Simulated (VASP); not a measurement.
Crystal: CdSe.

```
Cd Se
1.0
     4.34024    0.00000    0.00000
    -2.17012    3.75876    0.00000
     0.00000    0.00000    7.07784
Cd Se
2 2
Direct
  0.67392 0.32578 0.49868
  0.32578 0.67392 0.99868
  0.66196 0.33833 0.87718
  0.33833 0.66196 0.37718
```

Program: VASP 6.6.1. Alike in all runs: task single point; no spin polarisation; cell as given; smearing fermi-dirac 0.01 eV.

Task: Order these runs on this cell by their pressure, lowest first.
A. level PBE; potentials or basis VASP PAW PBE potentials, release 64 (Cd, Se); k mesh 6 × 6 × 4; cutoff (eV) 500
B. level LDA; potentials or basis VASP PAW LDA potentials, release 64 (Cd, Se); k mesh 7 × 7 × 4; cutoff (eV) 500
C. level r2SCAN; potentials or basis VASP PAW PBE potentials, release 64 (Cd, Se); k mesh 7 × 7 × 4; cutoff (eV) 550

Result: B (-2.7 GPa), C (0.2 GPa), A (1.7 GPa).

Caveats: the PAW data sets were made with another functional, which shifts forces and pressure a little (at least some runs).

Wall-clock times with 4 atoms in the input: PBE single point, 3 min; LDA single point, 3 min; r2SCAN single point, 15 min. They ran on one MPI rank of Intel Xeon 8259CL. The times give a sense of scale, and aren't a controlled comparison. The hosts were shared with other jobs.
